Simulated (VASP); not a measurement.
Set up this calculation in VASP 6.6.1, as the native input.

- Task: single point
- Functional: r2SCAN
- Potentials or basis: VASP PAW PBE potentials, release 64 (Ga_d, N)
- Cutoff: 520 eV
- k mesh: 10 × 10 × 10
- Occupations: gaussian, width 0.2 eV
- Spin: no spin polarisation
- Dipole correction: no
- Further INCAR settings: ALGO = Normal; EDIFF = 1e-07; NBANDS = 16

GaN:

```
CELL_PARAMETERS angstrom
0.00000 2.25350 2.25350
2.25350 0.00000 2.25350
2.25350 2.25350 0.00000
ATOMIC_POSITIONS crystal
Ga 0.03843 0.03843 0.03843
N 0.75000 0.75000 0.75000
```

This cell differs from its parent crystal: all Ga atoms moved -0.300 Å, as atom 1 towards its neighbour atom 2 (N) at 1.952 Å.

The input as run:

POSCAR

```
GaN
1.0
    0.0000000000      2.2535006075      2.2535006075
    2.2535006075      0.0000000000      2.2535006075
    2.2535006075      2.2535006075      0.0000000000
Ga N
1 1
Direct
    0.0384302272      0.0384302272      0.0384302272
    0.7500000000      0.7500000000      0.7500000000
```

INCAR.step1

```
PREC = Accurate
ENCUT = 520
ISMEAR = 0
SIGMA = 0.2
LREAL = False
LASPH = True
NELM = 80
NBANDS = 16
GGA = PE
ALGO = Normal
EDIFF = 1E-4
LWAVE = True
LCHARG = False
```

INCAR.step2

```
PREC = Accurate
ENCUT = 520
EDIFF = 1E-7
ISMEAR = 0
SIGMA = 0.2
LREAL = False
LASPH = True
NELM = 80
ALGO = Normal
ISIF = 2
LWAVE = False
LCHARG = False
METAGGA = R2SCAN
LMIXTAU = True
NBANDS = 16
ISTART = 1
```

KPOINTS

```
regular mesh
0
Gamma
  10 10 10
```

Potentials or basis: VASP PAW PBE potentials, release 64 (Ga_d, N).

Command:

```sh
$ cat potpaw_PBE.64/Ga_d/POTCAR potpaw_PBE.64/N/POTCAR > POTCAR
$ cp INCAR.step1 INCAR
$ mpirun -np 1 vasp_std > vasp.out
$ cp INCAR.step2 INCAR
$ mpirun -np 1 vasp_std > vasp.out
```

It gave:

```
Pressure               : 5.2 GPa
Largest force          : 1.681 eV/Å
Band gap on the k mesh : 1.81 eV, direct
```

Caveat: the cell differs from its parent crystal (all Ga atoms moved -0.300 Å, as atom 1 towards its neighbour atom 2 (N) at 1.952 Å); the PAW data sets were made with another functional, which shifts forces and pressure a little.

Run time: 83 s on 1 thread of Intel Xeon 6975P-C (shared host), peak memory 0.17 GiB.
